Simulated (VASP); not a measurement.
# SiRu: single point with PBE+D3(BJ)

Crystal: SiRu.

```xyz
2
Lattice="2.9083 0.0000 0.0000 0.0000 2.9083 0.0000 0.0000 0.0000 2.9083" Properties=species:S:1:pos:R:3 pbc="T T T"
Ru    0.0000    0.0000    0.0000
Si    1.4542    1.4542    1.4542
```

```json
{
 "Program": "VASP 6.6.1",
 "Task": "single point",
 "Functional": "PBE",
 "Dispersion": "D3(BJ)",
 "Potentials or basis": "VASP PAW PBE potentials, release 64 (Ru_pv, Si)",
 "Cutoff": "500 eV",
 "k mesh": "9 × 9 × 9",
 "Occupations": "fermi-dirac, width 0.05 eV",
 "Spin": "no spin polarisation"
}
```

```json
{
  "Pressure": "0.0 GPa",
  "Band gap on the k mesh": "zero (band 9 reaches 13.81 eV, above the bottom of band 10 at 13.49 eV)",
  "Dispersion energy per atom": "-0.592 eV"
}
```

Levels at points of the mesh, in eV from the Fermi level:
| k point | band 5 | band 6 | band 7 | band 8 | band 9 | band 10 | band 11 | band 12 | band 13 | band 14 |
| --- | --- | --- | --- | --- | --- | --- | --- | --- | --- | --- |
| (0.00, 0.00, 0.00) | -5.27 | -5.27 | -0.99 | -0.99 | -0.99 | 2.60 | 2.60 | 2.60 | 9.38 | 9.38 |

Run time: 24 s on 1 thread of Intel Xeon 8259CL, on a shared host, peak memory 0.15 GiB.

Caveat: pairwise dispersion overbinds metals, which lowers pressure and volume.
